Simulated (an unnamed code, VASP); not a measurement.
# Two plane-wave programs on NbW2

```
Nb W
1.0
     4.77835    0.00000    0.00000
    -2.38918    4.13818    0.00000
     0.00000    0.00000    2.60808
Nb W
1 2
Direct
  0.00000 0.00000 0.00000
  0.33333 0.66667 0.50000
  0.66667 0.33333 0.50000
```

Alike in both runs: functional PBE; k mesh 12 × 12 × 18; occupations gaussian, width 0.1 eV; no spin polarisation.

The unnamed code relaxed the structure, and its values are those at the end. VASP's run is a single point on that final structure, the one shown.

|  | VASP | unnamed code |
| --- | --- | --- |
| version | VASP 6.6.1 | unnamed code |
| potentials or method | VASP PAW PBE potentials, release 64 (Nb_sv, W_sv) | scalar-relativistic, plane waves, PAW |
| plane-wave cutoff (eV) | 520 | 420 |
| valence electrons in the cell | 41 | 41 |

The unnamed code gave:

* gap on the k mesh at the Fermi level (eV): none
* pressure (GPa): 0.0

Which values does VASP return?

gap on the k mesh at the Fermi level (eV): none; pressure (GPa): 0.2.

A gap of «none» marks a metal or a gap that the smearing closes. The functional is the same, so the differences come from potentials, cutoffs and numerics.

Spin-orbit coupling is off throughout.

Run times:

|  | unnamed code | VASP |
| --- | --- | --- |
| wall time | 35 s | not given |
| run on | 1 thread | 1 core |
| processor | Intel Xeon 6975P-C (Granite Rapids) | AMD EPYC 9R45 (Zen 5) |
| launch command | `dft run input.yaml --threads 1 --pin off --max-ram 2560MiB --backend cpu --events-out ev --progress --plain --runs-dir out` | `mpirun -np 1 vasp_std > vasp.out` |

Each time is that of a single run on a shared host, so it is rough. The unnamed code's time covers its whole relaxation, of 5 steps. The unnamed code was a development build.
